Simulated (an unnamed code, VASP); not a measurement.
## CoSi in VASP and in the unnamed code

Contents of INCAR:

```
SYSTEM = CoSi
PREC     = Accurate       ! precision mode
ENCUT    = 520            ! plane-wave cutoff, eV
EDIFF    = 1E-6           ! SCF threshold, eV
ISMEAR   = 0              ! smearing method
SIGMA    = 0.15           ! smearing width, eV
LREAL    = .FALSE.        ! projectors in reciprocal space
LASPH    = .TRUE.         ! aspherical terms in the spheres
NELM     = 60             ! most SCF steps
ALGO     = Normal         ! electronic algorithm
ISIF     = 2              ! what is computed and relaxed
LWAVE    = .FALSE.        ! write WAVECAR
LCHARG   = .TRUE.         ! write CHGCAR
GGA      = PS             ! functional
LELF     = .TRUE.         ! ELF
LVHAR    = .TRUE.       
NBANDS   = 36             ! bands
```

KPOINTS

```
Automatic mesh
0
G
  10 10 10
  0 0 0
```

File POSCAR:

```
CoSi
1.0
    4.3858255181      0.0000000000      0.0000000000
    0.0000000000      4.3858255181      0.0000000000
    0.0000000000      0.0000000000      4.3858255181
Co Si
4 4
Direct
    0.1522266787      0.1522266787      0.1522266787
    0.3567858157      0.8522710440      0.6394088866
    0.6394088866      0.3567858157      0.8522710440
    0.8522710440      0.6394088866      0.3567858157
    0.8455050448      0.8455050448      0.8455050448
    0.6579569974      0.1546588148      0.3404261675
    0.3404261675      0.6579569974      0.1546588148
    0.1546588148      0.3404261675      0.6579569974
```

Input for the unnamed code:

```yaml
crystal:
  lattice:
    - [4.3858255181, 0.0, 0.0]
    - [0.0, 4.3858255181, 0.0]
    - [0.0, 0.0, 4.3858255181]
  atoms:
    - { symbol: Co, position: [0.1522266787, 0.1522266787, 0.1522266787] }
    - { symbol: Co, position: [0.3567858157, 0.852271044, 0.6394088866] }
    - { symbol: Co, position: [0.6394088866, 0.3567858157, 0.852271044] }
    - { symbol: Co, position: [0.852271044, 0.6394088866, 0.3567858157] }
    - { symbol: Si, position: [0.8455050448, 0.8455050448, 0.8455050448] }
    - { symbol: Si, position: [0.6579569974, 0.1546588148, 0.3404261675] }
    - { symbol: Si, position: [0.3404261675, 0.6579569974, 0.1546588148] }
    - { symbol: Si, position: [0.1546588148, 0.3404261675, 0.6579569974] }
basis:
  ecutwfc: 420
kpoints:
  mp_grid: { grid: [10, 10, 10] }
hamiltonian:
  xc: pbesol
scf:
  occupations: { method: gaussian, width: 0.15 }
output:
  forces: true
  stress: true
  eigenvalues: true
```

Change from the starting cell: mode 10 (256.4 1/cm) frozen in, largest displacement +0.050 Å.

Alike in both runs: task single point; functional PBEsol; k mesh 10 × 10 × 10; occupations gaussian, width 0.15 eV; no spin polarisation.

|  | VASP | unnamed code |
| --- | --- | --- |
| version | VASP 6.6.1 | unnamed code |
| potentials or method | VASP PAW PBE potentials, release 64 (Co, Si) | scalar-relativistic, plane waves, PAW |
| plane-wave cutoff (eV) | 520 | 420 |
| valence electrons in the cell | 52 | 84 |

The unnamed code gave:

* gap on the k mesh at the Fermi level (eV): none
* pressure (GPa): 0.2
* traceless stress, the component that is largest in VASP (GPa): 0.22
* rms of the force components (eV/Å): 0.212

Task: Estimate VASP's values.

Result: gap on the k mesh at the Fermi level (eV): none; pressure (GPa): 0.4; traceless stress, the component that is largest in VASP (GPa): 0.22; rms of the force components (eV/Å): 0.212.

VASP's potentials were made for PBE, not for PBEsol. Atom by atom the forces differ by 0.004 eV/Å (rms over components). A gap of «none» marks a metal or a gap that the smearing closes. VASP's potentials hold 52 valence electrons a cell and the unnamed code's 84, so a difference there can come from the potentials and not from the codes.

Time and hardware:

- unnamed code: 37 s of wall time on 2 threads of an Arm Neoverse V2, started by `dft run input.yaml --threads 2 --pin off --max-ram 5120MiB --backend cpu --events-out ev --progress --plain --runs-dir out`.

Each time is that of a single run on a host shared with other jobs, which can slow it. A time includes anything else that the run computed. The unnamed code was a development build. These times show the scale of the cost.
